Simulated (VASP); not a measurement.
# ZrH5 (Fmmm) in VASP: relaxation of cell and atoms with PBE

Aim: the relaxation of cell and atoms of ZrH5 with PBE.

All numbers are computed with VASP 6.6.1; they aren't measurements. Logs are shortened: lines on timing, memory, paths and dates and some standing lists are left out, and cuts for length are marked.

## Step 1: The cell of the first run

It takes space group Fmmm (No. 69, orthorhombic). The conventional cell has a = 4.302 Å, b = 6.388 Å, c = 8.795 Å, α = 90.00°, β = 90.00°, γ = 90.00°. Zr (site symmetry mmm) has 10 H at 2.15 to 2.67 Å within 2.8 Å. Within 1.4 Å of H (site symmetry 2) lie 1 H at 1.05 Å. Within 2.8 Å of H (site symmetry mmm) lie 2 Zr at 2.15 Å and 8 H at 2.67 Å.

The cell was generated, and may not be a known phase.

## Step 2: Relaxation of cell and atoms, PBE

File INCAR:

```
  PREC = Accurate
  ENCUT = 500
  EDIFF = 1E-7
  ISMEAR = 0
  SIGMA = 0.2
  LREAL = False
  LASPH = True
  NELM = 120
  ALGO = Normal
  ISIF = 3
  LWAVE = False
  LCHARG = False
  GGA = PE
  IBRION = 2
  NSW = 36
  EDIFFG = -0.08
  GGA_COMPAT = False
  NELMIN = 4
```

File KPOINTS:

```
regular mesh
0
Gamma
  5 5 5
```

File POSCAR:

```
ZrH5
1.0
    0.0000000000      3.1941726500      4.3973420800
    2.1507782100      0.0000000000      4.3973420800
    2.1507782100      3.1941726500      0.0000000000
Zr H
1 5
Direct
    0.0000000000      0.0000000000      0.0000000000
    0.1681957900      0.3318042100      0.1681957900
    0.3318042100      0.1681957900      0.3318042100
    0.8318042100      0.6681957900      0.8318042100
    0.6681957900      0.8318042100      0.6681957900
    0.5000000000      0.5000000000      0.5000000000
```

Potentials or basis: VASP PAW PBE potentials, release 64 (Zr_sv, H).

Run with:

```
> cat potpaw_PBE.64/Zr_sv/POTCAR potpaw_PBE.64/H/POTCAR > POTCAR
> mpirun -np 1 vasp_std > vasp.out
```

OUTCAR:

```text
PREC = Accurate
   ENCUT = 500
   EDIFF = 1E-7
   ISMEAR = 0
   LREAL = False
   LASPH = True
   NELM = 120
   ISIF = 3
   GGA = PE
   IBRION = 2
   NSW = 36
   EDIFFG = -0.08
   NELMIN = 4

 ion  position               nearest neighbor table
   1  0.000  0.000  0.000-   6 2.15   6 2.15
   2  0.168  0.332  0.168-
   3  0.332  0.168  0.332-
   4  0.832  0.668  0.832-
   5  0.668  0.832  0.668-
   6  0.500  0.500  0.500-   1 2.15   1 2.15

  LATTYP: Found a face centered orthorhombic cell.
 ALAT       =     4.3015564200
 B/A-ratio  =     1.4851241449
 C/A-ratio  =     2.0445353498

  Lattice vectors:

 A1 = (   0.0000000000,   3.1941726500,   4.3973420800)
 A2 = (   2.1507782100,   0.0000000000,   4.3973420800)
 A3 = (   2.1507782100,   3.1941726500,   0.0000000000)

Analysis of symmetry for initial positions (statically):
=====================================================================
 Subroutine PRICEL returns:
 Original cell was already a primitive cell.

 Routine SETGRP: Setting up the symmetry group for a
 face centered orthorhombic supercell.

 Subroutine GETGRP returns: Found  8 space group operations
 (whereof  8 operations were pure point group operations)
 out of a pool of  8 trial point group operations.

The static configuration has the point symmetry D_2h.

Analysis of symmetry for dynamics (positions and initial velocities):
=====================================================================
 Subroutine PRICEL returns:
 Original cell was already a primitive cell.

 Routine SETGRP: Setting up the symmetry group for a
 face centered orthorhombic supercell.

 Subroutine GETGRP returns: Found  8 space group operations
 (whereof  8 operations were pure point group operations)
 out of a pool of  8 trial point group operations.

The dynamic configuration has the point symmetry D_2h.

 Subroutine INISYM returns: Found  8 space group operations
 (whereof  8 operations are pure point group operations),
 and found     1 'primitive' translations

----------------------------------------------------------------------------------------

                                     Primitive cell

  volume of cell :      60.4191

  direct lattice vectors                    reciprocal lattice vectors
     0.000000000  3.194172650  4.397342080    -0.232473994  0.156535058  0.113705050
     2.150778210  0.000000000  4.397342080     0.232473994 -0.156535058  0.113705050
     2.150778210  3.194172650  0.000000000     0.232473994  0.156535058 -0.113705050

  length of vectors
     5.435012078  4.895147013  3.850790286     0.302450360  0.302450360  0.302450360

  position of ions in fractional coordinates (direct lattice)
     0.000000000  0.000000000  0.000000000
     0.168195790  0.331804210  0.168195790
     0.331804210  0.168195790  0.331804210
     0.831804210  0.668195790  0.831804210
     0.668195790  0.831804210  0.668195790
     0.500000000  0.500000000  0.500000000

  ion indices of the primitive-cell ions
   primitive index   ion index
                 1           1
                 2           2
                 3           3
                 4           4
                 5           5
                 6           6

----------------------------------------------------------------------------------------

 KPOINTS: regular mesh

Automatic generation of k-mesh.
 Grid dimensions read from file:
 generate k-points for:    5    5    5

 Generating k-lattice:

  Cartesian coordinates                     Fractional coordinates (reciprocal lattice)
    -0.046494799  0.031307012  0.022741010     0.200000000  0.000000000  0.000000000
     0.046494799 -0.031307012  0.022741010     0.000000000  0.200000000  0.000000000
     0.046494799  0.031307012 -0.022741010     0.000000000  0.000000000  0.200000000

  Length of vectors
     0.060490072  0.060490072  0.060490072

  Shift w.r.t. Gamma in fractional coordinates (k-lattice)
     0.000000000  0.000000000  0.000000000

 Subroutine IBZKPT returns following result:
 ===========================================

 Found     27 irreducible k-points:

 Following reciprocal coordinates:
            Coordinates               Weight
  0.000000  0.000000  0.000000      1.000000
  0.200000  0.000000  0.000000      8.000000
  0.400000  0.000000  0.000000      8.000000
  0.200000  0.200000  0.000000      2.000000
  0.400000  0.200000  0.000000      8.000000
 -0.400000  0.200000 -0.000000      8.000000
[... 16 lines left out ...]
 -0.400000  0.000000  0.400000      4.000000
 -0.400000  0.200000  0.400000      4.000000
 [... further k-points ...]
   k-points           NKPTS =     27   k-points in BZ     NKDIM =     27   number of bands    NBANDS=     12
   number of dos      NEDOS =    301   number of ions     NIONS =      6
   total plane-waves  NPLWV =  40320
   dimension x,y,z NGX =    40 NGY =   36 NGZ =   28
   dimension x,y,z NGXF=    80 NGYF=   72 NGZF=   56
   ions per type =               1   5
   NGX,Y,Z   is equivalent  to a cutoff of  12.24, 12.23, 12.09 a.u.
   NGXF,Y,Z  is equivalent  to a cutoff of  24.47, 24.45, 24.18 a.u.
 SYSTEM =  unknown system
   PREC   = accura    normal or accurate (medium, high low for compatibility)
   ISTART =      0    job   : 0-new  1-cont  2-samecut
   ICHARG =      2    charge: 1-file 2-atom 10-const
   ISPIN  =      1    spin polarized calculation?
   LNONCOLLINEAR =      F non collinear calculations
   LSORBIT =      F    spin-orbit coupling
   LASPH  =      T    aspherical Exc in radial PAW
   ENCUT  =  500.0 eV  36.75 Ry    6.06 a.u.   9.91  8.92  7.02*2*pi/ulx,y,z
   NELM   =    120;   NELMIN=  4; NELMDL= -5     # of ELM steps
   EDIFF  = 0.1E-06   stopping-criterion for ELM
   LREAL  =      F    real-space projection
   EDIFFG = -.8E-01   stopping-criterion for IOM
   NSW    =     36    number of steps for IOM
   IBRION =      2    ionic relax: 0-MD 1-quasi-New 2-CG
   NFREE  =      1    steps in history (QN), initial steepest desc. (CG)
   ISIF   =      3    stress and relaxation
   ISYM   =      2    0-nonsym 1-usesym 2-fastsym
   POTIM  = 0.5000    time-step for ionic-motion
   TEBEG  =    0.0;   TEEND  =   0.0 temperature during run
   PSTRESS=    0.0 pullay stress
   NELECT =      17.0000    total number of electrons
   NUPDOWN=      -1.0000    fix difference up-down
   EMIN   =  10.00;   EMAX   =-10.00  energy-range for DOS
   EFERMI =   0.00;   METHOD = LEGACY
   ISMEAR =     0;   SIGMA  =   0.20  broadening in eV -4-tet -1-fermi 0-gaus
   EFERMI_NEDOS =   21; number of points for ismear=-14 and -15
   IALGO  =     38    algorithm
   IMIX   =      4    mixing-type and parameters
     AMIX     =   0.40;   BMIX     =  1.00
     AMIX_MAG =   1.60;   BMIX_MAG =  1.00
  volume/ion in A,a.u.               =      10.07        67.95
  Fermi-wavevector in a.u.,A,eV,Ry     =   1.072753  2.027209 15.657569  1.150799
  Thomas-Fermi vector in A             =   2.208532
   LORBIT       =      0    0 simple, 1 ext, 2 COOP (PROOUT), +10 PAW based schemes
   GGA     = PE    functional components
   LHFCALC =     F    Hartree Fock is set to
   AEXX    =    0.0000 exact exchange contribution
   IVDW    =     0    specifies the selected vdW correction
   LEPSILON=     F    determine dielectric tensor
   LRPA    =     F    only Hartree local field effects (RPA)
 conjugate gradient relaxation of ions
 non-spin polarized calculation
 Gauss-broadening in eV      SIGMA  =   0.20
  energy-cutoff  :      500.00
  volume of cell :       60.42
 maximum number of plane-waves:      1549
   NGX = 19   NGY = 17   NGZ = 15

--------------------------------------- Ionic step        1  -------------------------------------------

 number of electron      17.0000000 magnetization

 Free energy of the ion-electron system (eV)
  ---------------------------------------------------
  ext. energy  EPLUGINS =         0.00000000
  ---------------------------------------------------
  free energy    TOTEN  =       -22.05736459 eV

  energy without entropy =      -21.99522268  energy(sigma->0) =      -22.02629364

------------------------ aborting loop because EDIFF is reached ----------------------------------------

  FORCE on cell =-STRESS in cart. coord.  units (eV):
  Direction    XX          YY          ZZ          XY          YZ          ZX
  --------------------------------------------------------------------------------------
  -------------------------------------------------------------------------------------
  Total       -5.5961159     -7.5615647     -5.9090426      0.0000000      0.0000000      0.0000000
  in kB     -148.3962819   -200.5155191   -156.6943884      0.0000000      0.0000000      0.0000000
  external PRESSURE =    -168.5353965 kB  Pullay stress =       0.0000000 kB
[... 839 lines left out ...]
  FREE ENERGIE OF THE ION-ELECTRON SYSTEM (eV)
  ---------------------------------------------------
  free  energy   TOTEN  =       -23.1107071599 eV

  energy  without entropy=      -23.0692270887  energy(sigma->0) =      -23.08996712

[... ionic steps 4 to 20 ...]

--------------------------------------- Ionic step       21  -------------------------------------------

 number of electron      16.9999999 magnetization

------------------------ aborting loop because EDIFF is reached ----------------------------------------

  FORCE on cell =-STRESS in cart. coord.  units (eV):
  Direction    XX          YY          ZZ          XY          YZ          ZX
  --------------------------------------------------------------------------------------
  -------------------------------------------------------------------------------------
  Total       -0.9514863      0.7664574      0.3115253      0.0000000      0.0000000      0.0000000
  in kB      -38.9430287     31.3700491     12.7503035      0.0000000      0.0000000      0.0000000
  external PRESSURE =       1.7257746 kB  Pullay stress =       0.0000000 kB
[... 65 lines left out ...]
  energy  without entropy=      -24.3361872178  energy(sigma->0) =      -24.35186229

--------------------------------------- Ionic step       23  -------------------------------------------

 number of electron      16.9999999 magnetization

 Free energy of the ion-electron system (eV)
  ---------------------------------------------------
  ext. energy  EPLUGINS =         0.00000000
  ---------------------------------------------------
  free energy    TOTEN  =       -24.37418325 eV

  energy without entropy =      -24.34345993  energy(sigma->0) =      -24.35882159

 E-fermi :   6.7921     XC(G=0): -10.6766

 val. band max:        6.6984948897   @ k =   0.4000   0.0000   0.4000
 cond. band min:       6.8120246326   @ k =  -0.4000   0.2000  -0.0000
 fundamental gap:      0.1135297429
 Fermi energy:         6.7920546945

 k-point     1 :       0.0000    0.0000    0.0000
  band No.  band energies     occupation
      1     -42.8940      2.00000
      2     -21.2162      2.00000
      3     -20.7927      2.00000
      4     -20.4562      2.00000
      5      -6.0342      2.00000
      6       0.4410      2.00000
      7       1.4055      2.00000
      8       5.8062      2.00000
      9       8.1238      0.00000
     10       8.2040      0.00000
     11       8.6542      0.00000
     12      10.5510      0.00000
[... 378 lines left out ...]
  FREE ENERGIE OF THE ION-ELECTRON SYSTEM (eV)
  ---------------------------------------------------
  free  energy   TOTEN  =       -24.3741832505 eV

  energy  without entropy=      -24.3434599264  energy(sigma->0) =      -24.35882159

 reached required accuracy - stopping structural energy minimisation
```

Wall time 7.8 min (1 thread of Intel Xeon 8481C, shared host); peak memory 0.21 GiB.

What came out:

| Quantity | Value |
| --- | --- |
| Free energy | -24.3742 eV |
| Relaxed volume | 6.59 Å³/atom |
| Relaxed cell | a = 4.506 Å, b = 4.215 Å, c = 3.324 Å, α = 72.32°, β = 63.02°, γ = 44.66° |
| Space group after relaxing (to 0.1 Å) | Fmmm (No. 69) |
| Energy gained by relaxing | 386.1 meV/atom |
| Ionic steps | 23 |
| Pressure after relaxing | 0.0 GPa |
| Largest force after relaxing | 0.043 eV/Å |
| Band gap on the k mesh | zero (an odd number of electrons rules out a gap without spin polarisation) |

Forces on the atoms (eV/Å):
```
Zr   0.000  0.000  0.000
H    0.000 -0.043  0.000
H    0.000  0.043  0.000
H    0.000  0.043  0.000
H    0.000 -0.043  0.000
H    0.000  0.000  0.000
```

The path:
| step | energy change (eV) | largest force (eV/Å) | pressure (GPa) | volume (Å³) |
| --- | --- | --- | --- | --- |
| 1 | 0.0000 | 1.4273 | -16.85 | 60.42 |
| 2 | -0.9926 | 0.1121 | -9.33 | 51.62 |
| 3 | -1.0533 | 1.0482 | -5.89 | 49.46 |
| 4 | -1.2932 | 0.3978 | -4.40 | 45.36 |
| 5 | -1.3873 | 0.0652 | 0.26 | 40.93 |
| 6 | -1.5393 | 0.2104 | 1.19 | 39.18 |
| 7 | -1.5545 | 0.5585 | 14.30 | 33.85 |
| 8 | -1.6616 | 0.3912 | 5.68 | 36.48 |
| 9 | -1.6628 | 0.4159 | 6.64 | 36.09 |
| 10 | -1.7694 | 0.3416 | 0.72 | 37.36 |
| 11 | -1.8026 | 0.3599 | -2.61 | 38.30 |
| 12 | -1.8077 | 0.3757 | -3.83 | 38.71 |
| 13 | -1.9312 | 0.4398 | -3.63 | 38.49 |
| 14 | -2.0595 | 0.6536 | 4.76 | 37.69 |
| 15 | -2.0458 | 0.4439 | -2.50 | 38.24 |
| 16 | -2.1301 | 0.2287 | -0.04 | 37.98 |
| 17 | -2.1341 | 0.0643 | 1.35 | 37.87 |
| 18 | -2.1350 | 0.1264 | 0.84 | 37.91 |
| 19 | -2.2143 | 0.3385 | 2.71 | 38.17 |
| 20 | -2.2146 | 0.3875 | 2.90 | 38.18 |
| 21 | -2.2940 | 0.0817 | 0.17 | 39.15 |
| 22 | -2.3102 | 0.1358 | -1.34 | 39.78 |
| 23 | -2.3168 | 0.0427 | -0.03 | 39.54 |

Final structure:
```
Zr H
1.0
     0.00000    2.60690    3.67585
     2.06290    0.00000    3.67585
     2.06290    2.60690    0.00000
Zr H
1 5
Direct
  0.00000 0.00000 0.00000
  0.08938 0.41062 0.08938
  0.41062 0.08938 0.41062
  0.91062 0.58938 0.91062
  0.58938 0.91062 0.58938
  0.50000 0.50000 0.50000
```

Levels at points of the mesh, in eV from the Fermi level:
| k point | band 6 | band 7 | band 8 | band 9 | band 10 | band 11 |
| --- | --- | --- | --- | --- | --- | --- |
| (0.00, 0.00, 0.00) | -6.35 | -5.39 | -0.99 | 1.33 | 1.41 | 1.86 |

Caveat: the k points lie up to 0.42 Å⁻¹ apart in the final cell, too coarse for converged energies and pressures of a metal; the volume moved by over 15 % at a fixed basis, so the end points are rough; an odd number of electrons without spin polarisation forces a metal; a magnetic or distorted state may lie lower; the relaxation stopped at a loose force limit of 0.08 eV/Å, so its end isn't a converged minimum.

The gap in the log of VASP goes by the Fermi energy; the results here count the filled bands.